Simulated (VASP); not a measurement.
Input of a VASP 6.6.1 run:

Contents of INCAR:

```
SYSTEM = SiPb2
ALGO = Normal ; EDIFF = 1E-6
ENCUT = 500 ; GGA = PS
GGA_COMPAT = .FALSE. ; ISIF = 2
ISMEAR = -1 ; LASPH = .TRUE.
LCHARG = .FALSE. ; LREAL = .FALSE.
LWAVE = .FALSE. ; NBANDS = 23
NELM = 120 ; PREC = Accurate
SIGMA = 0.15
```

The input KPOINTS:

```
k-points
0
G
  12 12 12
  0 0 0
```

File POSCAR:

```
SiPb2
1.0
    0.0000000000      3.3693000000      3.3693000000
    3.3693000000      0.0000000000      3.3693000000
    3.3693000000      3.3693000000      0.0000000000
Si Pb
1 2
Direct
    0.0000000000      0.0000000000      0.0000000000
    0.2500000000      0.2500000000      0.2500000000
    0.7500000000      0.7500000000      0.7500000000
```

Potentials or basis: VASP PAW PBE potentials, release 64 (Si, Pb_d).

Run with:

```bash
$ cat potpaw_PBE.64/Si/POTCAR potpaw_PBE.64/Pb_d/POTCAR > POTCAR
$ mpirun -np 1 vasp_std > vasp.out
```

Q: Estimate the band gap on the k mesh.

A: Zero (bands 16 and 17 overlap by 1.52 eV).

Q: Predict the pressure.

A: 6.5 GPa.

Caveat: the cell stands under pressure; the PAW data sets were made with another functional, which shifts forces and pressure a little; spin-orbit coupling is left out, which moves the levels of the heavy elements.

Cost: the PBEsol single point behind this (3 atoms in its input) needed 93 s of wall time on one MPI rank of Intel Xeon 8481C. The host was shared, so the time is rough.
